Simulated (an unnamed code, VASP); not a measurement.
One calculation of Sn, two programs

```
Sn
1.0
     0.00000    2.83293    2.83339
     1.72970    0.00000    2.83339
     1.72970    2.83293    0.00000
Sn
1
Direct
  0.50000 0.50000 0.50000
```

Alike in both runs: functional PBE; k mesh 20 × 20 × 20; occupations gaussian, width 0.1 eV; no spin polarisation.

The unnamed code relaxed the structure, and its values are those at the end. VASP's run is a single point on that final structure, the one shown.

```csv
,VASP,unnamed code
version,VASP 6.6.1,unnamed code
potentials or method,"VASP PAW PBE potentials, release 64 (Sn_d)","scalar-relativistic, plane waves, PAW"
plane-wave cutoff (eV),520,420
valence electrons in the cell,14,14
```

```tsv
	VASP	unnamed code	unnamed code less VASP
gap on the k mesh at the Fermi level (eV)	none	none	-
pressure (GPa)	-0.1	0.0	+0.04
```

A gap of «none» marks a metal or a gap that the smearing closes. The functional is the same, so the differences come from potentials, cutoffs and numerics.

How long it took:

|  | unnamed code | VASP |
| --- | --- | --- |
| wall time | 5.0 min | not given |
| run on | 1 thread | 1 core |
| processor | Intel Xeon at 2.5 GHz (Skylake/Cascade Lake) | Intel Xeon Platinum 8259CL (Skylake/Cascade Lake) |
| launch command | `dft run input.yaml --threads 1 --pin off --max-ram 2560MiB --backend cpu --events-out ev --progress --plain --runs-dir out` | `mpirun -np 1 vasp_std > vasp.out` |

Each time is that of a single run on a host shared with other jobs, which can slow it. The unnamed code's time covers its whole relaxation, of 6 steps. The unnamed code was a development build. These times show the scale of the cost.
